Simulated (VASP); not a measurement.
# Zr3S2 in VASP: further runs

Zr3S2 is run at these levels: PBE; tasks: single point.

Program: VASP 6.6.1. These are calculated values, not measurements. Logs are shortened: lines on timing, memory, paths and dates and some standing lists are left out, and cuts for length are marked.

## 1. The cell of the first run

The typed cell holds 10 atoms: a = 3.463 Å, b = 7.175 Å, c = 7.153 Å, α = 90.00°, β = 89.99°, γ = 90.00°.

## 2. Single point, PBE

Contents of INCAR:

```
SYSTEM = Zr3S2
PREC     = Accurate       ! precision mode
ENCUT    = 520            ! plane-wave cutoff, eV
EDIFF    = 1E-7           ! SCF threshold, eV
ISMEAR   = 0              ! smearing method
SIGMA    = 0.2            ! smearing width, eV
LREAL    = .FALSE.        ! projectors in reciprocal space
LASPH    = .TRUE.         ! aspherical terms in the spheres
NELM     = 80             ! most SCF steps
ALGO     = Normal         ! electronic algorithm
ISIF     = 2              ! what is computed and relaxed
LWAVE    = .FALSE.        ! write WAVECAR
LCHARG   = .FALSE.        ! write CHGCAR
GGA      = PE             ! functional
NBANDS   = 59             ! bands
```

Contents of KPOINTS:

```
Automatic mesh
0
G
  6 4 4
  0 0 0
```

Contents of POSCAR:

```
Zr3S2
1.0
    0.0000542993      0.0001839545      3.4631851773
    7.1746871625     -0.0001167758      0.0001690442
   -0.0004553898      7.1526174172      0.0002722408
Zr S
6 4
Direct
    0.4999062205      0.3429317218      0.1578083555
    0.4999424890      0.6579051933      0.8427174446
    0.4995031192      0.8421266478      0.3423528624
    0.5002614159      0.1570593888      0.6576763930
   -0.0001522414      0.0001125238      0.0000406099
    0.0001489522      0.4999950427      0.5001168331
    0.0000965283      0.1484439524      0.3517881560
    0.0001281862      0.8515214356      0.6479416021
    0.0003461324      0.3515158076      0.8517281040
   -0.0001808024      0.6483882863      0.1478296393
```

Potentials or basis: VASP PAW PBE potentials, release 64 (Zr_sv, S).

The run is started by

```sh
$ cat potpaw_PBE.64/Zr_sv/POTCAR potpaw_PBE.64/S/POTCAR > POTCAR
$ mpirun -np 1 vasp_std > vasp.out
```

OUTCAR:

```text
SYSTEM = Zr3S2
   PREC = Accurate
   ENCUT = 520
   EDIFF = 1E-7
   ISMEAR = 0
   LREAL = .FALSE.
   LASPH = .TRUE.
   NELM = 80
   ISIF = 2
   GGA = PE

 ion  position               nearest neighbor table
   1  0.500  0.343  0.158-   7 2.62   7 2.62   9 2.79   9 2.79  10 2.79  10 2.79   2 3.19   6 3.20
                             6 3.20   5 3.21   5 3.21   4 3.82   3 3.82   4 3.82   3 3.83
   2  0.500  0.658  0.843-   8 2.62   8 2.62  10 2.79  10 2.79   9 2.80   9 2.80   1 3.19   6 3.21
                             6 3.21   5 3.21   5 3.21   3 3.81   3 3.82   4 3.82   4 3.83
   3  0.500  0.842  0.342-  10 2.62  10 2.62   8 2.79   8 2.79   7 2.80   7 2.80   4 3.19   5 3.21
                             5 3.21   6 3.21   6 3.21   2 3.81   2 3.82   1 3.82   1 3.83
   4  0.500  0.157  0.658-   9 2.62   9 2.62   7 2.79   7 2.79   8 2.79   8 2.79   3 3.19   5 3.20
                             5 3.20   6 3.21   6 3.21   1 3.82   1 3.82   2 3.82   2 3.83
   5  1.000  0.000  0.000-   7 2.73   8 2.73   9 2.74  10 2.74   4 3.20   4 3.20   3 3.21   3 3.21
                             2 3.21   2 3.21   1 3.21   1 3.21
   6  0.000  0.500  0.500-   9 2.73   8 2.73  10 2.74   7 2.74   1 3.20   1 3.20   2 3.21   2 3.21
                             3 3.21   3 3.21   4 3.21   4 3.21
   7  0.000  0.148  0.352-   1 2.62   1 2.62   5 2.73   6 2.74   4 2.79   4 2.79   3 2.80   3 2.80

   8  0.000  0.852  0.648-   2 2.62   2 2.62   6 2.73   5 2.73   3 2.79   3 2.79   4 2.79   4 2.79

   9  0.000  0.352  0.852-   4 2.62   4 2.62   6 2.73   5 2.74   1 2.79   1 2.79   2 2.80   2 2.80

  10  1.000  0.648  0.148-   3 2.62   3 2.62   6 2.74   5 2.74   2 2.79   2 2.79   1 2.79   1 2.79

  LATTYP: Found a triclinic cell.
 ALAT       =     7.9466389564
 B/A-ratio  =     0.4358050242
 C/A-ratio  =     0.9028580768
 COS(alpha) =     0.0000392393
 COS(beta)  =     0.0000890556
 COS(gamma) =     0.4357229568

  Lattice vectors:

 A1 = (  -0.0005096891,   7.1524334627,  -3.4629129365)
 A2 = (  -0.0000542993,  -0.0001839545,  -3.4631851773)
 A3 = (  -7.1746871625,   0.0001167758,  -0.0001690442)

Analysis of symmetry for initial positions (statically):
=====================================================================
 Subroutine PRICEL returns:
 Original cell was already a primitive cell.

 Routine SETGRP: Setting up the symmetry group for a
 triclinic supercell.

 Subroutine GETGRP returns: Found  1 space group operations
 (whereof  1 operations were pure point group operations)
 out of a pool of  2 trial point group operations.

The static configuration has the point symmetry C_1 .

Analysis of symmetry for dynamics (positions and initial velocities):
[... 158 lines left out ...]
   NUPDOWN=      -1.0000    fix difference up-down
   EMIN   =  10.00;   EMAX   =-10.00  energy-range for DOS
   EFERMI =   0.00;   METHOD = LEGACY
   ISMEAR =     0;   SIGMA  =   0.20  broadening in eV -4-tet -1-fermi 0-gaus
   EFERMI_NEDOS =   21; number of points for ismear=-14 and -15
   IALGO  =     38    algorithm
   IMIX   =      4    mixing-type and parameters
     AMIX     =   0.40;   BMIX     =  1.00
     AMIX_MAG =   1.60;   BMIX_MAG =  1.00
  volume/ion in A,a.u.               =      17.77       119.93
  Fermi-wavevector in a.u.,A,eV,Ry     =   1.333268  2.519511 24.185753  1.777603
  Thomas-Fermi vector in A             =   2.462139
   LORBIT       =      0    0 simple, 1 ext, 2 COOP (PROOUT), +10 PAW based schemes
   GGA     = PE    functional components
   LHFCALC =     F    Hartree Fock is set to
   AEXX    =    0.0000 exact exchange contribution
   IVDW    =     0    specifies the selected vdW correction
   LEPSILON=     F    determine dielectric tensor
   LRPA    =     F    only Hartree local field effects (RPA)
 non-spin polarized calculation
 Gauss-broadening in eV      SIGMA  =   0.20
  energy-cutoff  :      520.00
  volume of cell :      177.72
 maximum number of plane-waves:      4832
 NGX is ok and might be reduce to    28

 number of electron      96.0000009 magnetization

 Free energy of the ion-electron system (eV)
  ---------------------------------------------------
  ext. energy  EPLUGINS =         0.00000000
  ---------------------------------------------------
  free energy    TOTEN  =       -79.36950317 eV

  energy without entropy =      -79.26391370  energy(sigma->0) =      -79.31670843

 E-fermi :  10.9873     XC(G=0): -11.6756

 val. band max:       10.9785003843   @ k =   0.0000  -0.2500   0.2500
 cond. band min:      11.0088863724   @ k =   0.5000   0.0000   0.0000
 fundamental gap:      0.0303859880
 Fermi energy:        10.9873196327

 k-point     1 :       0.0000    0.0000    0.0000
  band No.  band energies     occupation
      1     -38.3827      2.00000
      2     -38.3642      2.00000
      3     -38.3440      2.00000
      4     -38.3437      2.00000
      5     -37.7062      2.00000
      6     -37.6990      2.00000
[... 1477 lines left out ...]
     58      13.8990      0.00000
     59      13.9425      0.00000

 [... further k-points ...]

------------------------ aborting loop because EDIFF is reached ----------------------------------------

  FORCE on cell =-STRESS in cart. coord.  units (eV):
  Direction    XX          YY          ZZ          XY          YZ          ZX
  --------------------------------------------------------------------------------------
  -------------------------------------------------------------------------------------
  Total       -0.1340661      0.0025642     -0.0908930      0.0073255     -0.0065638     -0.0017090
  in kB       -1.2086087      0.0231164     -0.8194027      0.0660393     -0.0591726     -0.0154066
  external PRESSURE =      -0.6682983 kB  Pullay stress =       0.0000000 kB

 VOLUME and BASIS-vectors are now :
 -----------------------------------------------------------------------------
  energy-cutoff  :      520.00
  volume of cell :      177.72
      direct lattice vectors                 reciprocal lattice vectors
     0.000054299  0.000183954  3.463185177    -0.000006804 -0.000010991  0.288751525
     7.174687162 -0.000116776  0.000169044     0.139378900  0.000008874 -0.000002186
    -0.000455390  7.152617417  0.000272241     0.000002276  0.139808960 -0.000007426

 POSITION                                       TOTAL-FORCE (eV/Angst)
 -----------------------------------------------------------------------------------
      2.46038      1.12879      1.73137        -0.007778      0.003949      0.002882
      4.71991      6.02765      1.73173         0.005527     -0.011556      0.001868
      6.04187      2.44871      1.73011        -0.001550     -0.004524      0.009166
      1.12658      4.70418      1.73270         0.009724      0.002412     -0.002806
      0.00086      0.00047      3.46266        -0.001391      0.001899      0.002974
      3.58708      3.57709      0.00074        -0.002780     -0.004217     -0.003880
      1.06488      2.51619      0.00046         0.008013     -0.006357     -0.002836
      6.10910      4.63438      0.00076        -0.006508      0.009563     -0.002728
      2.52163      6.09204      0.00149        -0.009209     -0.005411     -0.002788
      4.65197      1.05748      3.46271         0.005952      0.014243     -0.001850
 -----------------------------------------------------------------------------------
    total drift:                                0.000001      0.000025      0.000000

  FREE ENERGIE OF THE ION-ELECTRON SYSTEM (eV)
  ---------------------------------------------------
  free  energy   TOTEN  =       -79.3695031726 eV

  energy  without entropy=      -79.2639136964  energy(sigma->0) =      -79.31670843
```

Run time: 5.2 min. Hardware: 1 thread of Intel Xeon 6975P-C (Granite Rapids), shared host; peak memory 0.51 GiB.

Results:

```
Free energy            : -79.3695 eV
Pressure               : -0.1 GPa
Largest force          : 0.016 eV/Å
Band gap on the k mesh : zero (bands 48 and 49 overlap by 0.20 eV)
```

Forces in eV/Å, atoms in the order of the input:
```
Zr  -0.008  0.004  0.003
Zr   0.006 -0.012  0.002
Zr  -0.002 -0.005  0.009
Zr   0.010  0.002 -0.003
Zr  -0.001  0.002  0.003
Zr  -0.003 -0.004 -0.004
S    0.008 -0.006 -0.003
S   -0.007  0.010 -0.003
S   -0.009 -0.005 -0.003
S    0.006  0.014 -0.002
```

Levels at points of the mesh, in eV from the Fermi level:
| k point | band 44 | band 45 | band 46 | band 47 | band 48 | band 49 | band 50 | band 51 | band 52 | band 53 |
| --- | --- | --- | --- | --- | --- | --- | --- | --- | --- | --- |
| (0.00, 0.00, 0.00) | -1.71 | -0.40 | -0.37 | -0.37 | -0.04 | 0.50 | 0.51 | 0.51 | 0.79 | 1.29 |
| (0.50, 0.00, 0.00) | -1.08 | -0.79 | -0.54 | -0.53 | -0.33 | -0.02 | 0.02 | 0.74 | 0.75 | 2.13 |
| (0.00, 0.50, 0.00) | -1.53 | -0.77 | -0.76 | -0.12 | -0.11 | 0.23 | 0.23 | 0.70 | 0.70 | 0.92 |
| (0.50, 0.50, 0.00) | -1.37 | -0.66 | -0.65 | -0.53 | -0.53 | 0.90 | 0.90 | 0.97 | 0.99 | 1.79 |
| (0.00, 0.00, 0.50) | -1.53 | -0.78 | -0.77 | -0.11 | -0.11 | 0.25 | 0.25 | 0.69 | 0.70 | 0.90 |
| (0.50, 0.00, 0.50) | -1.36 | -0.66 | -0.66 | -0.54 | -0.54 | 0.90 | 0.90 | 1.01 | 1.02 | 1.80 |
| (0.00, 0.50, 0.50) | -2.04 | -0.70 | -0.70 | -0.33 | -0.32 | 0.52 | 0.52 | 0.90 | 0.90 | 1.22 |
| (0.50, 0.50, 0.50) | -1.44 | -1.32 | -1.32 | -0.76 | -0.76 | 1.41 | 1.41 | 1.65 | 1.65 | 2.02 |

## 3. Single point, PBE

Contents of INCAR:

```
SYSTEM = Zr3S2
PREC = Accurate ; ENCUT = 520
EDIFF = 1E-7 ; ISMEAR = 0
SIGMA = 0.1 ; LREAL = .False.
LASPH = .True. ; NELM = 100
ALGO = Normal ; ISIF = 2
LWAVE = .False. ; LCHARG = .False.
GGA = PE ; NBANDS = 59
```

Contents of KPOINTS:

```
Automatic mesh
0
Gamma
  6 6 10
  0 0 0
```

Contents of POSCAR:

```
Zr3S2
1.0
    7.1526274937      0.0000000000      0.0000000000
    0.0000000000      7.1526274937      0.0000000000
    0.0000000000      0.0000000000      3.4701650791
Zr S
6 4
Direct
    0.3423302155      0.1576697845      0.5000000000
    0.6576697845      0.8423302155      0.5000000000
    0.8423302155      0.3423302155      0.5000000000
    0.1576697845      0.6576697845      0.5000000000
    0.0000000000      0.0000000000      0.0000000000
    0.5000000000      0.5000000000      0.0000000000
    0.1485536463      0.3514463537      0.0000000000
    0.8514463537      0.6485536463      0.0000000000
    0.3514463537      0.8514463537      0.0000000000
    0.6485536463      0.1485536463      0.0000000000
```

Potentials or basis: VASP PAW PBE potentials, release 64 (Zr_sv, S).

The run is started by

```sh
$ cat potpaw_PBE.64/Zr_sv/POTCAR potpaw_PBE.64/S/POTCAR > POTCAR
$ mpirun -np 1 vasp_std > vasp.out
```

Wall time 6.7 min (1 thread of Intel Xeon 6975P-C (Granite Rapids), shared host); peak memory 0.55 GiB.

The run converged. Its results:

```yaml
Free_energy: -79.3255 eV
Pressure: 0.1 GPa
Largest_force: 0.005 eV/Å
Band_gap_on_the_k_mesh: zero (bands 48 and 49 overlap by 0.42 eV)
```

Forces in eV/Å, atoms in the order of the input:
```
Zr  -0.003  0.003  0.000
Zr   0.003 -0.003  0.000
Zr  -0.003 -0.003  0.000
Zr   0.003  0.003  0.000
Zr   0.000  0.000  0.000
Zr   0.000  0.000  0.000
S   -0.004  0.004  0.000
S    0.004 -0.004  0.000
S    0.004  0.004  0.000
S   -0.004 -0.004  0.000
```

Levels at points of the mesh, in eV from the Fermi level:
```
           k point  band 44  band 45  band 46  band 47  band 48  band 49  band 50  band 51  band 52  band 53
(0.00, 0.00, 0.00)    -1.72    -0.38    -0.37    -0.37    -0.06     0.48     0.48     0.48     0.80     1.29
(0.50, 0.00, 0.00)    -1.52    -0.77    -0.77    -0.14    -0.14     0.25     0.25     0.67     0.67     0.91
(0.50, 0.50, 0.00)    -2.05    -0.69    -0.69    -0.36    -0.36     0.52     0.52     0.90     0.90     1.20
(0.00, 0.00, 0.50)    -1.08    -0.81    -0.53    -0.53    -0.33    -0.03     0.01     0.74     0.74     2.13
(0.50, 0.00, 0.50)    -1.38    -0.66    -0.66    -0.55    -0.55     0.91     0.91     1.00     1.00     1.82
(0.50, 0.50, 0.50)    -1.45    -1.32    -1.32    -0.76    -0.76     1.42     1.42     1.65     1.65     2.02
```

The gap in the log of VASP goes by the Fermi energy; the results here count the filled bands.